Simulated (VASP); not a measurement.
# WS2 in VASP: single point with PBEsol+D3(BJ)

Aim: the single point of WS2 with PBEsol+D3(BJ).

Program: VASP 6.6.1. These are calculated values, not measurements. Logs are shortened: lines on timing, memory, paths and dates and some standing lists are left out, and cuts for length are marked.

**1. The cell of the first run**

The cell holds a slab with vacuum, 3 atoms: a = 3.184 Å, b = 3.184 Å, c = 16.951 Å, α = 90.00°, β = 90.00°, γ = 120.00°.

**2. Single point, PBEsol+D3(BJ)**

Input file INCAR:

```
SYSTEM = WS2
  PREC = Accurate
  ENCUT = 500
  EDIFF = 1E-6
  ISMEAR = 0
  SIGMA = 0.1
  LREAL = .False.
  LASPH = .True.
  NELM = 120
  ALGO = Normal
  ISIF = 2
  LWAVE = .False.
  LCHARG = .False.
  GGA = PS
  IVDW = 12
  NBANDS = 20
  GGA_COMPAT = .False.
```

Input file KPOINTS:

```
regular mesh
0
Gamma
  6 6 1
  0 0 0
```

Input file POSCAR:

```
WS2
1.0
    3.1835163552      0.0000000000      0.0000000000
   -1.5917581776      2.7570060369      0.0000000000
    0.0000000000      0.0000000000     16.9505778900
W S
1 2
Direct
    0.3333333300      0.6666666700      0.0000000000
    0.6666666700      0.3333333300      0.9079994900
    0.6666666700      0.3333333300      0.0920005100
```

Potentials or basis: VASP PAW PBE potentials, release 64 (W_sv, S).

Run with:

```bash
cat potpaw_PBE.64/W_sv/POTCAR potpaw_PBE.64/S/POTCAR > POTCAR
mpirun -np 1 vasp_std > vasp.out
```

OUTCAR:

```text
SYSTEM = WS2
   PREC = Accurate
   ENCUT = 500
   EDIFF = 1E-6
   ISMEAR = 0
   LREAL = .False.
   LASPH = .True.
   NELM = 120
   ISIF = 2
   GGA = PS
   IVDW = 12
 IVDW          = 12

 ion  position               nearest neighbor table
   1  0.333  0.667  0.000-   2 2.41   3 2.41   2 2.41   3 2.41   2 2.41   3 2.41
   2  0.667  0.333  0.908-   1 2.41   1 2.41   1 2.41
   3  0.667  0.333  0.092-   1 2.41   1 2.41   1 2.41

  LATTYP: Found a hexagonal cell.
 ALAT       =     3.1835163552
 C/A-ratio  =     5.3244827413

  Lattice vectors:

 A1 = (   3.1835163552,   0.0000000000,   0.0000000000)
 A2 = (  -1.5917581776,   2.7570060369,   0.0000000000)
 A3 = (   0.0000000000,   0.0000000000,  16.9505778900)

Analysis of symmetry for initial positions (statically):
=====================================================================
 Subroutine PRICEL returns:
 Original cell was already a primitive cell.

 Routine SETGRP: Setting up the symmetry group for a
 hexagonal supercell.

 Subroutine GETGRP returns: Found 12 space group operations
 (whereof 12 operations were pure point group operations)
 out of a pool of 24 trial point group operations.

The static configuration has the point symmetry D_3h.

Analysis of symmetry for dynamics (positions and initial velocities):
=====================================================================
 Subroutine PRICEL returns:
 Original cell was already a primitive cell.

 Routine SETGRP: Setting up the symmetry group for a
 hexagonal supercell.

 Subroutine GETGRP returns: Found 12 space group operations
 (whereof 12 operations were pure point group operations)
 out of a pool of 24 trial point group operations.

The dynamic configuration has the point symmetry D_3h.

 Subroutine INISYM returns: Found 12 space group operations
 (whereof 12 operations are pure point group operations),
 and found     1 'primitive' translations

----------------------------------------------------------------------------------------

                                     Primitive cell

  volume of cell :     148.7748

  direct lattice vectors                    reciprocal lattice vectors
     3.183516355  0.000000000  0.000000000     0.314118066  0.181356150  0.000000000
    -1.591758178  2.757006037  0.000000000     0.000000000  0.362712300  0.000000000
     0.000000000  0.000000000 16.950577890     0.000000000  0.000000000  0.058995039

  length of vectors
     3.183516355  3.183516355 16.950577890     0.362712300  0.362712300  0.058995039

  position of ions in fractional coordinates (direct lattice)
     0.333333330  0.666666670  0.000000000
     0.666666670  0.333333330  0.907999490
     0.666666670  0.333333330  0.092000510

  ion indices of the primitive-cell ions
   primitive index   ion index
                 1           1
                 2           2
                 3           3

----------------------------------------------------------------------------------------

 KPOINTS: regular mesh

Automatic generation of k-mesh.
 Grid dimensions read from file:
 generate k-points for:    6    6    1

 Generating k-lattice:

  Cartesian coordinates                     Fractional coordinates (reciprocal lattice)
     0.052353011  0.030226025  0.000000000     0.166666667 -0.000000000  0.000000000
     0.000000000  0.060452050  0.000000000     0.000000000  0.166666667  0.000000000
     0.000000000  0.000000000  0.058995039     0.000000000  0.000000000  1.000000000

  Length of vectors
     0.060452050  0.060452050  0.058995039

  Shift w.r.t. Gamma in fractional coordinates (k-lattice)
     0.000000000  0.000000000  0.000000000

 Subroutine IBZKPT returns following result:
 ===========================================

 Found      7 irreducible k-points:

 Following reciprocal coordinates:
            Coordinates               Weight
  0.000000  0.000000  0.000000      1.000000
  0.166667  0.000000  0.000000      6.000000
  0.333333 -0.000000  0.000000      6.000000
  0.500000  0.000000  0.000000      3.000000
  0.166667  0.166667  0.000000      6.000000
  0.333333  0.166667  0.000000     12.000000
  0.333333  0.333333  0.000000      2.000000
   k-points           NKPTS =      7   k-points in BZ     NKDIM =      7   number of bands    NBANDS=     20
   number of dos      NEDOS =    301   number of ions     NIONS =      3
   total plane-waves  NPLWV =  72576
   dimension x,y,z NGX =    24 NGY =   24 NGZ =  126
   dimension x,y,z NGXF=    48 NGYF=   48 NGZF=  252
   ions per type =               1   2
   NGX,Y,Z   is equivalent  to a cutoff of  12.53, 12.53, 12.36 a.u.
   NGXF,Y,Z  is equivalent  to a cutoff of  25.07, 25.07, 24.72 a.u.
 SYSTEM =  WS2
   PREC   = accura    normal or accurate (medium, high low for compatibility)
   ISTART =      0    job   : 0-new  1-cont  2-samecut
   ICHARG =      2    charge: 1-file 2-atom 10-const
   ISPIN  =      1    spin polarized calculation?
   LNONCOLLINEAR =      F non collinear calculations
   LSORBIT =      F    spin-orbit coupling
   LASPH  =      T    aspherical Exc in radial PAW
   ENCUT  =  500.0 eV  36.75 Ry    6.06 a.u.   5.80  5.80 30.90*2*pi/ulx,y,z
   NELM   =    120;   NELMIN=  2; NELMDL= -5     # of ELM steps
   EDIFF  = 0.1E-05   stopping-criterion for ELM
   LREAL  =      F    real-space projection
   EDIFFG = 0.1E-04   stopping-criterion for IOM
   NSW    =      0    number of steps for IOM
   IBRION =     -1    ionic relax: 0-MD 1-quasi-New 2-CG
   NFREE  =      0    steps in history (QN), initial steepest desc. (CG)
   ISIF   =      2    stress and relaxation
   ISYM   =      2    0-nonsym 1-usesym 2-fastsym
   POTIM  = 0.5000    time-step for ionic-motion
   TEBEG  =    0.0;   TEEND  =   0.0 temperature during run
   PSTRESS=    0.0 pullay stress
   NELECT =      26.0000    total number of electrons
   NUPDOWN=      -1.0000    fix difference up-down
   EMIN   =  10.00;   EMAX   =-10.00  energy-range for DOS
   EFERMI =   0.00;   METHOD = LEGACY
   ISMEAR =     0;   SIGMA  =   0.10  broadening in eV -4-tet -1-fermi 0-gaus
   EFERMI_NEDOS =   21; number of points for ismear=-14 and -15
   IALGO  =     38    algorithm
   IMIX   =      4    mixing-type and parameters
     AMIX     =   0.40;   BMIX     =  1.00
     AMIX_MAG =   1.60;   BMIX_MAG =  1.00
  volume/ion in A,a.u.               =      49.59       334.66
  Fermi-wavevector in a.u.,A,eV,Ry     =   0.915285  1.729637 11.398226  0.837746
  Thomas-Fermi vector in A             =   2.040009
   LORBIT       =      0    0 simple, 1 ext, 2 COOP (PROOUT), +10 PAW based schemes
   GGA     = PS    functional components
   LHFCALC =     F    Hartree Fock is set to
   AEXX    =    0.0000 exact exchange contribution
   IVDW    =    12    specifies the selected vdW correction
   LEPSILON=     F    determine dielectric tensor
   LRPA    =     F    only Hartree local field effects (RPA)
 non-spin polarized calculation
 Gauss-broadening in eV      SIGMA  =   0.10
  energy-cutoff  :      500.00
  volume of cell :      148.77
 maximum number of plane-waves:      3785
 NGX is ok and might be reduce to    24

 number of electron      25.9999999 magnetization

 Free energy of the ion-electron system (eV)
  ---------------------------------------------------
  ext. energy  EPLUGINS =         0.00000000
  ---------------------------------------------------
  free energy    TOTEN  =       -25.23222445 eV

  energy without entropy =      -25.23222445  energy(sigma->0) =      -25.23222445

 E-fermi :  -0.8151     XC(G=0):  -4.5506

 val. band max:       -1.2782755050   @ k =   0.3333   0.3333   0.0000
 cond. band min:       0.5074095797   @ k =   0.3333   0.3333   0.0000
 fundamental gap:      1.7856850847
 Fermi energy:        -0.8151207464

 k-point     1 :       0.0000    0.0000    0.0000
  band No.  band energies     occupation
      1     -75.2300      2.00000
      2     -39.4787      2.00000
      3     -39.3219      2.00000
      4     -39.3219      2.00000
      5     -16.0307      2.00000
      6     -14.3471      2.00000
      7      -7.6502      2.00000
      8      -4.1671      2.00000
      9      -4.1671      2.00000
     10      -3.3388      2.00000
     11      -2.9158      2.00000
     12      -2.9158      2.00000
     13      -1.2795      2.00000
     14       1.6224      0.00000
     15       1.6224      0.00000
     16       1.8238      0.00000
     17       1.8238      0.00000
     18       3.7189      0.00000
     19       4.3066      0.00000
     20       4.3255      0.00000

 k-point     2 :       0.1667    0.0000    0.0000
  band No.  band energies     occupation
      1     -75.2258      2.00000
      2     -39.4633      2.00000
      3     -39.4072      2.00000
      4     -39.3418      2.00000
      5     -15.5861      2.00000
      6     -14.1876      2.00000
      7      -7.1463      2.00000
      8      -5.1524      2.00000
      9      -4.4416      2.00000
     10      -3.7413      2.00000
     11      -3.5168      2.00000
     12      -2.6453      2.00000
     13      -1.6186      2.00000
     14       1.1405      0.00000
     15       1.4856      0.00000
     16       1.5328      0.00000
     17       2.3412      0.00000
     18       4.5422      0.00000
     19       4.8546      0.00000
     20       5.5526      0.00000

 k-point     3 :       0.3333   -0.0000    0.0000
  band No.  band energies     occupation
      1     -75.2174      2.00000
      2     -39.5743      2.00000
      3     -39.4323      2.00000
      4     -39.3813      2.00000
      5     -14.5439      2.00000
      6     -13.8238      2.00000
      7      -7.0882      2.00000
      8      -5.7886      2.00000
      9      -5.7866      2.00000
     10      -4.3720      2.00000
     11      -3.1524      2.00000
     12      -2.9028      2.00000
     13      -2.4785      2.00000
     14       1.3006      0.00000
     15       1.3501      0.00000
     16       2.3811      0.00000
     17       3.2431      0.00000
     18       5.3836      0.00000
     19       6.0490      0.00000
     20       6.0627      0.00000

 k-point     4 :       0.5000    0.0000    0.0000
  band No.  band energies     occupation
      1     -75.2132      2.00000
      2     -39.6560      2.00000
      3     -39.4167      2.00000
      4     -39.4010      2.00000
      5     -13.8872      2.00000
      6     -13.6110      2.00000
      7      -7.7942      2.00000
      8      -6.4257      2.00000
      9      -5.7130      2.00000
     10      -4.7099      2.00000
     11      -3.3639      2.00000
     12      -2.5466      2.00000
     13      -2.2002      2.00000
     14       1.5686      0.00000
     15       2.0314      0.00000
     16       2.7844      0.00000
     17       3.5092      0.00000
     18       3.8009      0.00000
     19       6.3722      0.00000
     20       6.6603      0.00000

 k-point     5 :       0.1667    0.1667    0.0000
  band No.  band energies     occupation
      1     -75.2195      2.00000
      2     -39.5172      2.00000
      3     -39.4401      2.00000
      4     -39.3876      2.00000
      5     -14.8327      2.00000
      6     -13.9177      2.00000
      7      -6.6300      2.00000
      8      -5.9058      2.00000
      9      -5.2541      2.00000
     10      -4.7246      2.00000
     11      -3.5712      2.00000
     12      -2.6009      2.00000
     13      -2.1369      2.00000
     14       0.7849      0.00000
     15       1.5456      0.00000
     16       1.7133      0.00000
     17       3.3282      0.00000
     18       5.5668      0.00000
     19       5.8261      0.00000
     20       6.6861      0.00000

 k-point     6 :       0.3333    0.1667    0.0000
  band No.  band energies     occupation
      1     -75.2132      2.00000
      2     -39.6144      2.00000
      3     -39.4442      2.00000
      4     -39.4168      2.00000
      5     -13.9106      2.00000
      6     -13.5915      2.00000
      7      -7.2606      2.00000
      8      -6.5309      2.00000
      9      -5.5513      2.00000
     10      -4.7757      2.00000
     11      -4.0838      2.00000
     12      -3.2195      2.00000
     13      -1.8929      2.00000
     14       1.2894      0.00000
     15       1.9973      0.00000
     16       2.4227      0.00000
     17       3.6112      0.00000
     18       5.0190      0.00000
     19       6.9972      0.00000
     20       7.2442      0.00000

 k-point     7 :       0.3333    0.3333    0.0000
  band No.  band energies     occupation
      1     -75.2111      2.00000
      2     -39.5724      2.00000
      3     -39.5383      2.00000
      4     -39.4090      2.00000
      5     -13.5670      2.00000
      6     -13.4449      2.00000
      7      -7.0744      2.00000
      8      -6.6602      2.00000
      9      -5.7938      2.00000
     10      -5.1775      2.00000
     11      -4.5116      2.00000
     12      -3.6115      2.00000
     13      -1.2783      2.00000
     14       0.5074      0.00000
     15       2.1003      0.00000
     16       2.8142      0.00000
     17       4.2995      0.00000
     18       5.4029      0.00000
     19       5.8031      0.00000
     20       8.0780      0.00000

------------------------ aborting loop because EDIFF is reached ----------------------------------------

 Edisp (eV)   -0.73203

 E8    (eV) :    -0.4921

  FORCE on cell =-STRESS in cart. coord.  units (eV):
  Direction    XX          YY          ZZ          XY          YZ          ZX
  --------------------------------------------------------------------------------------
  -------------------------------------------------------------------------------------
  Total      -2.01758    -2.01758    -0.50979     0.00000    -0.00000     0.00000
  in kB     -21.72756   -21.72756    -5.49005     0.00000    -0.00000     0.00000
  external pressure =      -16.32 kB  Pullay stress =        0.00 kB

 VOLUME and BASIS-vectors are now :
 -----------------------------------------------------------------------------
  energy-cutoff  :      500.00
  volume of cell :      148.77
      direct lattice vectors                 reciprocal lattice vectors
     3.183516355  0.000000000  0.000000000     0.314118066  0.181356150  0.000000000
    -1.591758178  2.757006037  0.000000000     0.000000000  0.362712300  0.000000000
     0.000000000  0.000000000 16.950577890     0.000000000  0.000000000  0.058995039

 POSITION                                       TOTAL-FORCE (eV/Angst)
 -----------------------------------------------------------------------------------
     -0.00000      1.83800      0.00000         0.000000      0.000000      0.000000
      1.59176      0.91900     15.39112        -0.000000      0.000000      0.148729
      1.59176      0.91900      1.55946        -0.000000     -0.000000     -0.148729
 -----------------------------------------------------------------------------------
    total drift:                                0.000002     -0.000001     -0.000000

  FREE ENERGIE OF THE ION-ELECTRON SYSTEM (eV)
  ---------------------------------------------------
  free  energy   TOTEN  =       -25.9642500492 eV

  energy  without entropy=      -25.9642500492  energy(sigma->0) =      -25.96425005
```

Run time: 42 s. Hardware: 1 thread of Intel Xeon (Emerald Rapids), shared host; peak memory 0.24 GiB.

What came out:

```
Free energy                : -25.9643 eV
Largest force              : 0.149 eV/Å
Band gap on the k mesh     : 1.79 eV
Dispersion energy per atom : -0.244 eV
```

Forces in eV/Å, atoms in the order of the input:
```
W    0.000  0.000  0.000
S    0.000  0.000  0.149
S    0.000  0.000 -0.149
```

Levels at points of the mesh, in eV from the valence-band top:
| k point | band 9 | band 10 | band 11 | band 12 | band 13 | band 14 | band 15 | band 16 | band 17 | band 18 |
| --- | --- | --- | --- | --- | --- | --- | --- | --- | --- | --- |
| (0.00, 0.00, 0.00) | -2.89 | -2.06 | -1.64 | -1.64 | 0.00 | 2.90 | 2.90 | 3.10 | 3.10 | 5.00 |
| (0.50, 0.00, 0.00) | -4.43 | -3.43 | -2.09 | -1.27 | -0.92 | 2.85 | 3.31 | 4.06 | 4.79 | 5.08 |

Caveat: there is no dipole correction, which matters where the two faces differ; the PAW data sets were made with another functional, which shifts forces and pressure a little; spin-orbit coupling is left out, which moves the levels of the heavy elements.
